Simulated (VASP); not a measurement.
LaZn2Re2:

```
Re La Zn
1.0
     0.00000    4.25323    0.00000
     4.25323    0.00000    0.00000
     2.12661    2.12661   -5.45775
Re La Zn
2 1 2
Direct
  0.75000 0.25000 0.50000
  0.25000 0.75000 0.50000
  0.00000 0.00000 0.00000
  0.37800 0.37800 0.24400
  0.62200 0.62200 0.75600
```

| Quantity | Value |
| --- | --- |
| Program | VASP 6.6.1 |
| Task | relaxation of cell and atoms |
| Functional | r2SCAN |
| Potentials or basis | VASP PAW PBE potentials, release 64 (Re, La, Zn) |
| Cutoff | 600 eV |
| k mesh | 5 × 5 × 5 |
| Occupations | fermi-dirac, width 0.1 eV |
| Spin | no spin polarisation |

At the start: pressure -5.5 GPa; volume 19.75 Å³/atom.

**Question.** Where does the relaxation end?

**Answer.** Over 13 steps the energy falls by 279.8 meV/atom and the volume is 18.25 Å³/atom (-7.6 %); space group I4/mmm (No. 139, to 0.1 Å) before and after.

Step by step:
```csv
step,energy change (eV),largest force (eV/Å),pressure (GPa),volume (Å³)
1,0.0000,0.9491,-5.48,98.73
2,-0.4734,2.0655,8.32,89.22
3,-0.4760,2.2032,10.38,88.22
4,-0.7250,2.0965,10.52,87.55
5,-1.1452,0.8955,13.21,85.17
6,-1.3712,0.2997,3.96,89.17
7,-1.3983,0.0178,-0.52,91.53
8,-1.3987,0.0451,-0.08,91.29
9,-1.3986,0.0597,0.13,91.16
10,-1.3988,0.0515,0.15,91.15
11,-1.3990,0.0285,0.18,91.12
12,-1.3990,0.0191,0.18,91.10
13,-1.3991,0.0039,-0.01,91.23
```

Final structure:
```xyz
5
Lattice="0.0000 3.8405 0.0000 3.8405 0.0000 0.0000 1.9203 1.9203 -6.1851" Properties=species:S:1:pos:R:3 pbc="T T T"
Re    1.9203    3.8405   -3.0926
Re    3.8405    1.9203   -3.0926
La    0.0000    0.0000    0.0000
Zn    1.9203    1.9203   -1.2962
Zn    3.8405    3.8405   -4.8889
```

Caveat: the PAW data sets were made with another functional, which shifts forces and pressure a little.

Timing: the r2SCAN cell relaxation behind this (5 atoms in its input) took 51 min of wall time on one MPI rank of Intel Xeon 6975P-C (Granite Rapids). Launch command: `mpirun -np 1 vasp_std > vasp.out`. The host was shared with other jobs, which can slow a run.
